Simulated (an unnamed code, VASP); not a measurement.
Ta4O: VASP beside the unnamed code

The input INCAR:

```
SYSTEM = Ta4O
PREC = Accurate
ENCUT = 520
EDIFF = 1E-7
ISMEAR = 0
SIGMA = 0.2
LREAL = .False.
LASPH = .True.
NELM = 60
ALGO = Normal
ISIF = 2
LWAVE = .False.
LCHARG = .False.
GGA = PE
NBANDS = 61
```

File KPOINTS:

```
Automatic mesh
0
Gamma
  6 4 4
  0 0 0
```

The input POSCAR:

```
Ta4O
1.0
    0.0000000000      0.0000000000     -3.7840824420
    2.6866391371     -4.6533954871      0.0000000000
   -8.0599174113     -4.6533954870      0.0000000000
Ta O
8 2
Direct
    0.5000000000      0.2500000000      0.7500000000
    0.5000000000      0.7500000000      0.2500000000
    0.5000000000      0.0000000000      0.5000000000
    0.5000000000      0.5000000000      1.0000000000
    0.5000000000      0.7500000000      0.7500000000
    0.5000000000      0.2500000000      0.2500000000
    1.0000000000      0.5000000000      0.5000000000
    0.0000000000      0.0000000000      0.0000000000
    0.5000000000      1.0000000000      1.0000000000
    0.5000000000      0.5000000000      0.5000000000
```

Input for the unnamed code:

```yaml
crystal:
  lattice:
    - [0.0, 0.0, -3.784082442]
    - [2.6866391371, -4.6533954871, 0.0]
    - [-8.0599174113, -4.653395487, 0.0]
  atoms:
    - { symbol: Ta, position: [0.5, 0.25, 0.75] }
    - { symbol: Ta, position: [0.5, 0.75, 0.25] }
    - { symbol: Ta, position: [0.5, 0.0, 0.5] }
    - { symbol: Ta, position: [0.5, 0.5, 1.0] }
    - { symbol: Ta, position: [0.5, 0.75, 0.75] }
    - { symbol: Ta, position: [0.5, 0.25, 0.25] }
    - { symbol: Ta, position: [1.0, 0.5, 0.5] }
    - { symbol: Ta, position: [0.0, 0.0, 0.0] }
    - { symbol: O, position: [0.5, 1.0, 1.0] }
    - { symbol: O, position: [0.5, 0.5, 0.5] }
basis:
  ecutwfc: 420
kpoints:
  mp_grid: { grid: [6, 4, 4] }
hamiltonian:
  xc: pbe
scf:
  occupations: { method: gaussian, width: 0.2 }
  lower_state_search: "off"
output:
  forces: true
  stress: true
  eigenvalues: true
```

Alike in both runs: task single point; functional PBE; k mesh 6 × 4 × 4; occupations gaussian, width 0.2 eV; no spin polarisation.

```csv
,VASP,unnamed code
version,VASP 6.6.1,unnamed code
potentials or method,"VASP PAW PBE potentials, release 64 (Ta_pv, O)","scalar-relativistic, plane waves, PAW"
plane-wave cutoff (eV),520,420
valence electrons in the cell,100,116
```

```tsv
	VASP	unnamed code	unnamed code less VASP
gap on the k mesh at the Fermi level (eV)	none	none	-
pressure (GPa)	0.6	0.3	-0.25
traceless stress, the component that is largest in VASP (GPa)	0.21	-0.14	-0.352
```

A gap of «none» marks a metal or a gap that the smearing closes. VASP's potentials hold 100 valence electrons a cell and the unnamed code's 116, so a difference there can come from the potentials and not from the codes.

Neither program's run includes spin-orbit coupling.

Cost of the runs:

|  | VASP | unnamed code |
| --- | --- | --- |
| wall time | not given | 8.7 s |
| run on | 1 core | 1 thread |
| processor | Intel Xeon Platinum 8259CL (Skylake/Cascade Lake) | AMD EPYC 9R45 (Zen 5) |
| launch command | `mpirun -np 1 vasp_std > vasp.out` | `dft run input.yaml --threads 1 --pin off --max-ram 2560MiB --backend cpu --events-out ev --progress --plain --runs-dir out` |

Each time is that of a single run on a host shared with other jobs, which can slow it. A time includes anything else that the run computed. The unnamed code was a development build.
